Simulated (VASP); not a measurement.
## Ge4MoW: single point with PBE

Crystal: Ge4MoW.

```
Ge Mo W
1.0
     3.48265    0.00000    0.00000
     0.00000    8.62309    0.00000
     0.00000    0.00000    6.41478
Ge Mo W
8 2 2
Direct
  0.50000 0.29166 0.13466
  0.00000 0.79007 0.36462
  0.50000 0.70834 0.63466
  0.00000 0.20993 0.86462
  0.50000 0.88235 0.06296
  0.00000 0.38256 0.43829
  0.50000 0.11765 0.56296
  0.00000 0.61744 0.93829
  0.50000 0.42081 0.74957
  0.50000 0.57919 0.24957
  0.00000 0.92124 0.74990
  0.00000 0.07876 0.24990
```

* Program: VASP 6.6.1
* Task: single point
* Functional: PBE
* Potentials or basis: VASP PAW PBE potentials, release 64 (Ge_d, Mo_sv, W_sv)
* Cutoff: 520 eV
* k mesh: 6 × 2 × 4
* Occupations: gaussian, width 0.1 eV
* Spin: no spin polarisation
* Dipole correction: no
* Further INCAR settings: ALGO = Normal; EDIFF = 1e-06; NBANDS = 96

| Item | Value |
| --- | --- |
| Pressure | 0.3 GPa |
| Largest force | 0.014 eV/Å |
| Band gap on the k mesh | zero (bands 84 and 85 overlap by 0.32 eV) |

Forces on the atoms (eV/Å):
```
Ge   0.000  0.000  0.005
Ge   0.000 -0.010  0.001
Ge   0.000  0.000  0.005
Ge   0.000  0.010  0.001
Ge   0.000 -0.004  0.002
Ge   0.000 -0.002 -0.005
Ge   0.000  0.004  0.002
Ge   0.000  0.002 -0.005
Mo   0.000  0.001  0.001
Mo   0.000 -0.001  0.001
W    0.000 -0.014 -0.004
W    0.000  0.014 -0.004
```

Levels at points of the mesh, in eV from the Fermi level:
| k point | band 82 | band 83 | band 84 | band 85 | band 86 | band 87 |
| --- | --- | --- | --- | --- | --- | --- |
| (0.00, 0.00, 0.00) | -0.64 | -0.52 | -0.30 | -0.09 | 0.32 | 0.53 |
| (0.50, 0.00, 0.00) | -1.67 | -1.28 | -1.25 | 1.12 | 1.14 | 1.16 |
| (0.00, 0.50, 0.00) | -0.92 | 0.00 | 0.22 | 0.32 | 0.48 | 1.30 |
| (0.50, 0.50, 0.00) | -1.26 | -1.25 | -1.17 | 0.90 | 1.05 | 1.37 |
| (0.00, 0.00, 0.50) | -0.68 | -0.29 | -0.29 | 0.65 | 0.65 | 1.51 |
| (0.50, 0.00, 0.50) | -1.59 | -1.57 | -1.57 | 1.21 | 1.21 | 1.46 |
| (0.00, 0.50, 0.50) | -0.64 | -0.39 | -0.39 | 0.84 | 0.84 | 1.20 |
| (0.50, 0.50, 0.50) | -1.40 | -1.35 | -1.35 | 1.40 | 1.40 | 1.79 |

Run time: 9 min on 1 thread of Intel(R) Xeon(R) Platinum 8259CL CPU @ 2.50GHz (Skylake/Cascade Lake), on a shared host, peak memory 0.5 GiB.

Caveat: the k points lie up to 0.36 Å⁻¹ apart; spin-orbit coupling is left out, which moves the levels of the heavy elements.
